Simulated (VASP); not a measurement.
Input of a VASP 6.6.1 run:

INCAR

```
SYSTEM = MoS2
  PREC = Accurate
  ENCUT = 520
  EDIFF = 1E-6
  ISMEAR = 0
  SIGMA = 0.1
  LREAL = .FALSE.
  LASPH = .TRUE.
  NELM = 150
  ALGO = Normal
  ISIF = 2
  LWAVE = .FALSE.
  LCHARG = .FALSE.
  ISPIN = 2
  MAGMOM = 1 0 0
  LORBIT = 11
  LMAXMIX = 4
  GGA = PE
  NBANDS = 24
```

KPOINTS

```
Automatic mesh
0
G
  1 6 6
  0 0 0
```

Contents of POSCAR:

```
MoS2
1.0
   18.9492701106      0.0000000000      0.0000000000
    0.0000000000      1.5922338890      2.7574923879
    0.0000000000     -1.5922338890      2.7574923879
Mo S
1 2
Direct
    0.0000000000     -0.0000180721     -0.0000180721
    0.0824385264      0.3333423711      0.3333423711
    0.9175614736      0.3333423711      0.3333423711
```

Potentials or basis: VASP PAW PBE potentials, release 64 (Mo_sv, S).

Launch:

```sh
$ cat potpaw_PBE.64/Mo_sv/POTCAR potpaw_PBE.64/S/POTCAR > POTCAR
$ mpirun -np 1 vasp_std > vasp.out
```

(1) What does it give for the band gap on the k mesh?

(2) Estimate the net moment.

(3) What does it give for the largest force?

Answers

(1) 1.67 eV (least direct gap 1.68 eV).

(2) 0.00 μB per cell.

(3) 0.005 eV/Å.

Caveat: there is no dipole correction, which matters where the two faces differ.

The PBE single point behind this (3 atoms in its input) took 2.6 min of wall time on one MPI rank of Intel Xeon Platinum 8488C (Sapphire Rapids). The host was shared with other jobs, which can slow a run.
